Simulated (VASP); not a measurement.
# O (Fmmm) in VASP: a series of runs

O is run at these levels: LDA; tasks: single point.

All numbers are computed with VASP 6.6.1; they aren't measurements. Logs are shortened: lines on timing, memory, paths and dates and some standing lists are left out, and cuts for length are marked.

## 1. The cell of the first run

The structure is orthorhombic, space group Fmmm (No. 69). The conventional cell has a = 3.358 Å, b = 3.379 Å, c = 6.817 Å, α = 90.00°, β = 90.00°, γ = 90.00°. O (site symmetry mm2) has 1 O at 1.10 Å within 1.5 Å.

## 2. Single point, LDA (9.67 Å³/atom)

INCAR

```
ALGO = Normal
EDIFF = 1E-6
ENCUT = 520
GGA = CA
ISIF = 2
ISMEAR = 0
LASPH = True
LCHARG = False
LREAL = False
LWAVE = False
NBANDS = 13
NELM = 60
PREC = Accurate
SIGMA = 0.15
```

KPOINTS

```
k-points
0
Gamma
  22 22 22
```

POSCAR

```
O
1.0
    0.0000000000      1.6897457920      3.4086202753
    1.6788372526      0.0000000000      3.4086202753
    1.6788372526      1.6897457920      0.0000000000
O
2
Direct
    0.0808467867      0.0808467867      0.9191532133
    0.9191532133      0.9191532133      0.0808467867
```

Potentials or basis: VASP PAW LDA potentials, release 64 (O).

Started as:

```sh
> cat potpaw_LDA.64/O/POTCAR > POTCAR
> mpirun -np 1 vasp_std > vasp.out
```

OUTCAR:

```text
EDIFF = 1E-6
   ENCUT = 520
   GGA = CA
   ISIF = 2
   ISMEAR = 0
   LASPH = True
   LREAL = False
   NELM = 60
   PREC = Accurate

 ion  position               nearest neighbor table
   1  0.081  0.081  0.919-   2 1.10
   2  0.919  0.919  0.081-   1 1.10

  LATTYP: Found a face centered orthorhombic cell.
 ALAT       =     3.3576745052
 B/A-ratio  =     1.0064976753
 C/A-ratio  =     2.0303458659

  Lattice vectors:

 A1 = (   0.0000000000,   1.6897457920,   3.4086202753)
 A2 = (   1.6788372526,   0.0000000000,   3.4086202753)
 A3 = (   1.6788372526,   1.6897457920,   0.0000000000)

Analysis of symmetry for initial positions (statically):
=====================================================================
 Subroutine PRICEL returns:
 Original cell was already a primitive cell.

 Routine SETGRP: Setting up the symmetry group for a
 face centered orthorhombic supercell.

 Subroutine GETGRP returns: Found  8 space group operations
 (whereof  8 operations were pure point group operations)
 out of a pool of  8 trial point group operations.

The static configuration has the point symmetry D_2h.

Analysis of symmetry for dynamics (positions and initial velocities):
=====================================================================
 Subroutine PRICEL returns:
 Original cell was already a primitive cell.

 Routine SETGRP: Setting up the symmetry group for a
 face centered orthorhombic supercell.

 Subroutine GETGRP returns: Found  8 space group operations
 (whereof  8 operations were pure point group operations)
 out of a pool of  8 trial point group operations.

The dynamic configuration has the point symmetry D_2h.

 Subroutine INISYM returns: Found  8 space group operations
 (whereof  8 operations are pure point group operations),
 and found     1 'primitive' translations

----------------------------------------------------------------------------------------

                                     Primitive cell

  volume of cell :      19.3392

  direct lattice vectors                    reciprocal lattice vectors
     0.000000000  1.689745792  3.408620275    -0.297825176  0.295902498  0.146686917
     1.678837253  0.000000000  3.408620275     0.297825176 -0.295902498  0.146686917
     1.678837253  1.689745792  0.000000000     0.297825176  0.295902498 -0.146686917

  length of vectors
     3.804462251  3.799629811  2.381960403     0.444719209  0.444719209  0.444719209

  position of ions in fractional coordinates (direct lattice)
     0.080846787  0.080846787  0.919153213
     0.919153213  0.919153213  0.080846787

  ion indices of the primitive-cell ions
   primitive index   ion index
                 1           1
                 2           2

----------------------------------------------------------------------------------------

 KPOINTS: k-points

Automatic generation of k-mesh.
 Grid dimensions read from file:
 generate k-points for:   22   22   22

 Generating k-lattice:

  Cartesian coordinates                     Fractional coordinates (reciprocal lattice)
    -0.013537508  0.013450114  0.006667587     0.045454545  0.000000000  0.000000000
     0.013537508 -0.013450114  0.006667587     0.000000000  0.045454545  0.000000000
     0.013537508  0.013450114 -0.006667587    -0.000000000 -0.000000000  0.045454545

  Length of vectors
     0.020214510  0.020214510  0.020214510

  Shift w.r.t. Gamma in fractional coordinates (k-lattice)
     0.000000000  0.000000000  0.000000000

 Subroutine IBZKPT returns following result:
 ===========================================

 Found   1530 irreducible k-points:

 Following reciprocal coordinates:
            Coordinates               Weight
  0.000000  0.000000  0.000000      1.000000
  0.045455  0.000000  0.000000      8.000000
  0.090909  0.000000  0.000000      8.000000
  0.136364 -0.000000 -0.000000      8.000000
  0.181818  0.000000  0.000000      8.000000
  0.227273  0.000000  0.000000      8.000000
[... 16 lines left out ...]
  0.500000  0.045455  0.000000      8.000000
 -0.454545  0.045455  0.000000      8.000000
 [... further k-points ...]
   k-points           NKPTS =   1530   k-points in BZ     NKDIM =   1530   number of bands    NBANDS=     13
   number of dos      NEDOS =    301   number of ions     NIONS =      2
   total plane-waves  NPLWV =  14112
   dimension x,y,z NGX =    28 NGY =   28 NGZ =   18
   dimension x,y,z NGXF=    56 NGYF=   56 NGZF=   36
   ions per type =               2
   NGX,Y,Z   is equivalent  to a cutoff of  12.24, 12.25, 12.56 a.u.
   NGXF,Y,Z  is equivalent  to a cutoff of  24.47, 24.50, 25.13 a.u.
 SYSTEM =  unknown system
   PREC   = accura    normal or accurate (medium, high low for compatibility)
   ISTART =      0    job   : 0-new  1-cont  2-samecut
   ICHARG =      2    charge: 1-file 2-atom 10-const
   ISPIN  =      1    spin polarized calculation?
   LNONCOLLINEAR =      F non collinear calculations
   LSORBIT =      F    spin-orbit coupling
   LASPH  =      T    aspherical Exc in radial PAW
   ENCUT  =  520.0 eV  38.22 Ry    6.18 a.u.   7.07  7.06  4.43*2*pi/ulx,y,z
   NELM   =     60;   NELMIN=  2; NELMDL= -5     # of ELM steps
   EDIFF  = 0.1E-05   stopping-criterion for ELM
   LREAL  =      F    real-space projection
   EDIFFG = 0.1E-04   stopping-criterion for IOM
   NSW    =      0    number of steps for IOM
   IBRION =     -1    ionic relax: 0-MD 1-quasi-New 2-CG
   NFREE  =      0    steps in history (QN), initial steepest desc. (CG)
   ISIF   =      2    stress and relaxation
   ISYM   =      2    0-nonsym 1-usesym 2-fastsym
   POTIM  = 0.5000    time-step for ionic-motion
   TEBEG  =    0.0;   TEEND  =   0.0 temperature during run
   PSTRESS=    0.0 pullay stress
   NELECT =      12.0000    total number of electrons
   NUPDOWN=      -1.0000    fix difference up-down
   EMIN   =  10.00;   EMAX   =-10.00  energy-range for DOS
   EFERMI =   0.00;   METHOD = LEGACY
   ISMEAR =     0;   SIGMA  =   0.15  broadening in eV -4-tet -1-fermi 0-gaus
   EFERMI_NEDOS =   21; number of points for ismear=-14 and -15
   IALGO  =     38    algorithm
   IMIX   =      4    mixing-type and parameters
     AMIX     =   0.40;   BMIX     =  1.00
     AMIX_MAG =   1.60;   BMIX_MAG =  1.00
  volume/ion in A,a.u.               =       9.67        65.25
  Fermi-wavevector in a.u.,A,eV,Ry     =   1.396333  2.638687 26.527909  1.949746
  Thomas-Fermi vector in A             =   2.519698
   LORBIT       =      0    0 simple, 1 ext, 2 COOP (PROOUT), +10 PAW based schemes
   GGA     = CA    functional components
   LHFCALC =     F    Hartree Fock is set to
   AEXX    =    0.0000 exact exchange contribution
   IVDW    =     0    specifies the selected vdW correction
   LEPSILON=     F    determine dielectric tensor
   LRPA    =     F    only Hartree local field effects (RPA)
 non-spin polarized calculation
 Gauss-broadening in eV      SIGMA  =   0.15
  energy-cutoff  :      520.00
  volume of cell :       19.34
 maximum number of plane-waves:       538
   NGX = 15   NGY = 15   NGZ =  9

 number of electron      11.9999995 magnetization

 Free energy of the ion-electron system (eV)
  ---------------------------------------------------
  ext. energy  EPLUGINS =         0.00000000
  ---------------------------------------------------
  free energy    TOTEN  =       -10.30056009 eV

  energy without entropy =      -10.29024575  energy(sigma->0) =      -10.29540292

 E-fermi :   2.1710     XC(G=0): -10.9052

 val. band max:        2.1691435960   @ k =   0.3182   0.0909   0.2273
 cond. band min:       2.1726985315   @ k =   0.3636  -0.4091   0.2273
 fundamental gap:      0.0035549355
 Fermi energy:         2.1710010308

 k-point     1 :       0.0000    0.0000    0.0000
  band No.  band energies     occupation
      1     -28.9099      2.00000
      2     -11.9116      2.00000
      3      -8.3645      2.00000
      4      -5.2984      2.00000
      5      -5.2832      2.00000
      6       3.4457      0.00000
      7       3.4620      0.00000
      8      11.5249      0.00000
      9      15.3270      0.00000
     10      15.9944      0.00000
     11      20.6936      0.00000
     12      22.1321      0.00000
     13      26.4280      0.00000

 k-point     2 :       0.0455    0.0000    0.0000
  band No.  band energies     occupation
      1     -28.8978      2.00000
      2     -11.9067      2.00000
      3      -8.3467      2.00000
      4      -5.3575      2.00000
      5      -5.2832      2.00000
      6       3.3761      0.00000
      7       3.4641      0.00000
      8      11.5946      0.00000
      9      15.3017      0.00000
     10      16.0407      0.00000
     11      20.7493      0.00000
     12      22.2004      0.00000
     13      26.3230      0.00000

 k-point     3 :       0.0909    0.0000    0.0000
  band No.  band energies     occupation
      1     -28.8613      2.00000
      2     -11.8909      2.00000
      3      -8.2999      2.00000
      4      -5.5408      2.00000
      5      -5.2636      2.00000
      6       3.1555      0.00000
      7       3.4915      0.00000
      8      11.7910      0.00000
      9      15.2482      0.00000
     10      16.1635      0.00000
     11      20.9017      0.00000
     12      22.3899      0.00000
     13      26.0397      0.00000
[... 305 lines left out ...]
 k-point    23 :       0.5000    0.0455    0.0000
  band No.  band energies     occupation
      1     -28.2573      2.00000
      2     -11.5077      2.00000
      3      -9.2488      2.00000
      4      -6.2340      2.00000
      5      -4.9478      2.00000
      6       0.2617      2.00000
      7       3.9359      0.00000
      8      13.2850      0.00000
      9      17.3832      0.00000
     10      17.7850      0.00000
     11      19.0046      0.00000
     12      21.0270      0.00000
     13      27.7000      0.00000

 k-point    24 :      -0.4545    0.0455    0.0000
  band No.  band energies     occupation
      1     -28.2440      2.00000
      2     -11.4591      2.00000
      3      -9.3139      2.00000
      4      -6.2422      2.00000
      5      -4.9382      2.00000
      6       0.1837      2.00000
      7       3.9394      0.00000
      8      13.3978      0.00000
      9      17.2614      0.00000
     10      18.2028      0.00000
     11      18.8929      0.00000
     12      20.7277      0.00000
     13      27.6191      0.00000

 [... further k-points ...]

------------------------ aborting loop because EDIFF is reached ----------------------------------------

  FORCE on cell =-STRESS in cart. coord.  units (eV):
  Direction    XX          YY          ZZ          XY          YZ          ZX
  --------------------------------------------------------------------------------------
  -------------------------------------------------------------------------------------
  Total       -0.9328571     -0.9518542     15.7187741      0.0000000      0.0000000      0.0000000
  in kB      -77.2835583    -78.8573972   1302.2389011      0.0000000      0.0000000      0.0000000
  external PRESSURE =     382.0326485 kB  Pullay stress =       0.0000000 kB

 VOLUME and BASIS-vectors are now :
 -----------------------------------------------------------------------------
  energy-cutoff  :      520.00
  volume of cell :       19.34
      direct lattice vectors                 reciprocal lattice vectors
     0.000000000  1.689745792  3.408620275    -0.297825176  0.295902498  0.146686917
     1.678837253  0.000000000  3.408620275     0.297825176 -0.295902498  0.146686917
     1.678837253  1.689745792  0.000000000     0.297825176  0.295902498 -0.146686917

 POSITION                                       TOTAL-FORCE (eV/Angst)
 -----------------------------------------------------------------------------------
      1.67884      1.68975      0.55115         0.000000      0.000000     14.041168
      1.67884      1.68975      6.26609         0.000000      0.000000    -14.041168
 -----------------------------------------------------------------------------------
    total drift:                               -0.000000     -0.000000     -0.000000

  FREE ENERGIE OF THE ION-ELECTRON SYSTEM (eV)
  ---------------------------------------------------
  free  energy   TOTEN  =       -10.3005600950 eV

  energy  without entropy=      -10.2902457483  energy(sigma->0) =      -10.29540292
```

It took 2 min on 1 thread of Intel Xeon 6975P-C (Granite Rapids), shared host; peak memory 0.37 GiB.

Results:

```yaml
Free_energy: -10.3006 eV
Pressure: 38.2 GPa
Largest_force: 14.041 eV/Å
Band_gap_on_the_k_mesh: zero (bands 6 and 7 overlap by 2.69 eV)
```

Forces in eV/Å, atoms in the order of the input:
```
O     0.000   0.000  14.041
O     0.000   0.000 -14.041
```

Levels at points of the mesh, in eV from the Fermi level:
```tsv
k point	band 4	band 5	band 6	band 7	band 8	band 9
(0.00, 0.00, 0.00)	-7.47	-7.45	1.27	1.29	9.35	13.16
(0.50, 0.00, 0.00)	-8.42	-7.11	-1.98	1.77	11.17	15.51
(0.50, 0.50, 0.00)	-7.57	-7.56	1.60	1.61	8.56	8.87
(0.50, 0.00, 0.50)	-10.40	-7.48	-1.56	-0.70	9.53	13.34
(0.00, 0.50, 0.50)	-10.44	-7.46	-1.60	-0.67	9.52	13.31
```

Caveat: the standard files for N, O and F lose accuracy on very short bonds; spin is off for a triplet molecule; the stress differs along the axes, from -8 to 130 GPa; forces of over 1 eV/Å act on the atoms, so gaps and moduli don't describe the material at rest.

(Continued in part 2 of 2.)
